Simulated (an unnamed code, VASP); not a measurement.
**Two plane-wave programs on SiB4Mo**

```
Si B Mo
1.0
     3.04863    0.00000    0.00000
     0.00000    3.04863    0.00000
     0.00000    0.00000    6.00873
Si B Mo
1 4 1
Direct
  0.50000 0.50000 0.50000
  0.00000 0.00000 0.63319
  0.50000 0.50000 0.15206
  0.50000 0.50000 0.84794
  0.00000 0.00000 0.36681
  0.00000 0.00000 0.00000
```

Change from the starting cell: species swapped into the DyErC4 type (P4/mmm, No. 123).

Alike in both runs: functional PBE; k mesh 12 × 12 × 6; occupations gaussian, width 0.1 eV; no spin polarisation.

The unnamed code relaxed the structure, and its values are those at the end. VASP's run is a single point on that final structure, the one shown.

```csv
,VASP,unnamed code
version,VASP 6.6.1,unnamed code
potentials or method,"VASP PAW PBE potentials, release 64 (Si, B, Mo_sv)","scalar-relativistic, plane waves, PAW"
plane-wave cutoff (eV),520,420
valence electrons in the cell,30,30
```

```tsv
	VASP	unnamed code	unnamed code less VASP
gap on the k mesh at the Fermi level (eV)	none	none	-
pressure (GPa)	0.2	0.0	-0.17
rms of the force components (eV/Å)	0.006	0.002	-0.0036
```

A gap of «none» marks a metal or a gap that the smearing closes.

Cost of the runs:

- unnamed code: 47 s of wall time on 1 thread of an Arm Neoverse V1, started by `dft run input.yaml --threads 1 --pin off --max-ram 2560MiB --backend cpu --events-out ev --progress --plain --runs-dir out`.

Each run was timed once on a host shared with other jobs, which can slow it. The unnamed code's time covers its whole relaxation, of 5 steps. The unnamed code was a development build. These times show the scale of the cost.
